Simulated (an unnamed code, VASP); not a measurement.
## AlN: VASP beside the unnamed code

File POSCAR:

```
AlN
1.0
    3.2464984212      0.0000000000      0.0000000000
   -1.6232492106      2.8115501061      0.0000000000
    0.0000000000      0.0000000000      5.2026097555
Al N
2 2
Direct
    0.6666666667      0.3333333333      0.4995107779
    0.3333333333      0.6666666667      0.9995107779
    0.6666666667      0.3333333333      0.8804892221
    0.3333333333      0.6666666667      0.3804892221
```

Contents of INCAR.step1:

```
PREC = Accurate
ENCUT = 520
ISMEAR = 0
SIGMA = 0.02
LREAL = F
LASPH = T
NELM = 80
GGA = PE
ALGO = Normal
EDIFF = 1E-4
LWAVE = T
LCHARG = F
```

The input INCAR.step2:

```
PREC = Accurate
ENCUT = 520
EDIFF = 1E-6
ISMEAR = 0
SIGMA = 0.02
LREAL = F
LASPH = T
NELM = 80
ALGO = Normal
ISIF = 2
LWAVE = F
LCHARG = F
METAGGA = R2SCAN
LMIXTAU = T
IBRION = 2
NSW = 60
EDIFFG = -0.008
ISTART = 1
```

Contents of KPOINTS:

```
Automatic mesh
0
Gamma
  12 12 6
```

Input for the unnamed code:

```yaml
crystal:
  lattice:
    - [3.2464984212, 0.0, 0.0]
    - [-1.6232492106, 2.8115501061, 0.0]
    - [0.0, 0.0, 5.2026097555]
  atoms:
    - { symbol: Al, position: [0.6666666667, 0.3333333333, 0.4995107779] }
    - { symbol: Al, position: [0.3333333333, 0.6666666667, 0.9995107779] }
    - { symbol: "N", position: [0.6666666667, 0.3333333333, 0.8804892221] }
    - { symbol: "N", position: [0.3333333333, 0.6666666667, 0.3804892221] }
basis:
  ecutwfc: 500
kpoints:
  mp_grid: { grid: [12, 12, 6] }
hamiltonian:
  xc: r2scan
scf:
  occupations: { method: gaussian, width: 0.02 }
output:
  forces: true
  stress: true
  eigenvalues: true
relax:
  adjacent_minimum: "off"
  f_tol: 0.008
  max_steps: 40
```

Change from the starting cell: equal strain along all axes, cell held, atoms relaxed: +4.5 %.

Alike in both runs: task relaxation of the atoms; functional r2SCAN; k mesh 12 × 12 × 6; occupations gaussian, width 0.02 eV; no spin polarisation.

|  | VASP | unnamed code |
| --- | --- | --- |
| version | VASP 6.6.1 | unnamed code |
| potentials or method | VASP PAW PBE potentials, release 64 (Al, N) | scalar-relativistic, plane waves, PAW |
| plane-wave cutoff (eV) | 520 | 500 |
| valence electrons in the cell | 16 | 16 |

|  | VASP | unnamed code | unnamed code less VASP |
| --- | --- | --- | --- |
| gap on the k mesh at the Fermi level, each at its own relaxed structure (eV) | 3.75 | 3.72 | -0.031 |

VASP's potentials were made for PBE, not for r2SCAN. The unnamed code's warnings: stress scf threshold loose.

How long it took:

|  | VASP | unnamed code |
| --- | --- | --- |
| wall time | not given | 13 s |
| run on | 1 core | 1 thread |
| processor | AMD EPYC 7571 | Intel Xeon 6975P-C (Granite Rapids) |
| launch command | `mpirun -np 1 vasp_std > vasp.out` | `dft run input.yaml --threads 1 --pin off --max-ram 2560MiB --backend cpu --events-out ev --progress --plain --runs-dir out` |

Each time is that of a single run on a host shared with other jobs, which can slow it. The unnamed code's time covers its whole relaxation, of 3 steps. The unnamed code was a development build. These times show the scale of the cost.
